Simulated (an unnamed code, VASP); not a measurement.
# Two plane-wave programs on EuS

```
Eu S
1.0
     0.00000    2.94359    2.94359
     2.94359    0.00000    2.94359
     2.94359    2.94359    0.00000
Eu S
1 1
Direct
  0.00000 0.00000 0.00000
  0.50000 0.50000 0.50000
```

Change from the starting cell: volume scaled by 1.02, PAW files.

Alike in both runs: task electric field gradients; functional PBE; k mesh 10 × 10 × 10; occupations fermi-dirac, width 0.08 eV; collinear spin.

```csv
,VASP,unnamed code
version,VASP 6.6.1,unnamed code
potentials or method,"VASP PAW PBE potentials, release 64 (Eu, S)","PAW with the unnamed code's default frozen-core files, scalar-relativistic"
plane-wave cutoff (eV),520,420
valence electrons in the cell,23,23
```

```tsv
	VASP	unnamed code	unnamed code less VASP
pressure (GPa)	-1.3	-1.0	+0.31
net moment per atom (μB)	3.48	3.48	+0.003
size of the moment on the site where the two differ most (μB)	6.57	6.73	+0.161
```

Site moments also hang on the region over which each program counts them.

Neither program's run includes spin-orbit coupling.

How long it took:

|  | VASP | unnamed code |
| --- | --- | --- |
| wall time | not given | 12 s |
| run on | 1 core | 1 thread |
| processor | virtual AMD Turin | not recorded |
| launch command | `mpirun -np 1 vasp_std > vasp.out` | `dft run input.yaml --threads 1 --pin off --max-ram 3072MiB --backend cpu --events-out ev --progress --plain --runs-dir out` |

Each time is that of a single run on a shared host, so it is rough. A time includes anything else that the run computed. The unnamed code was a development build.
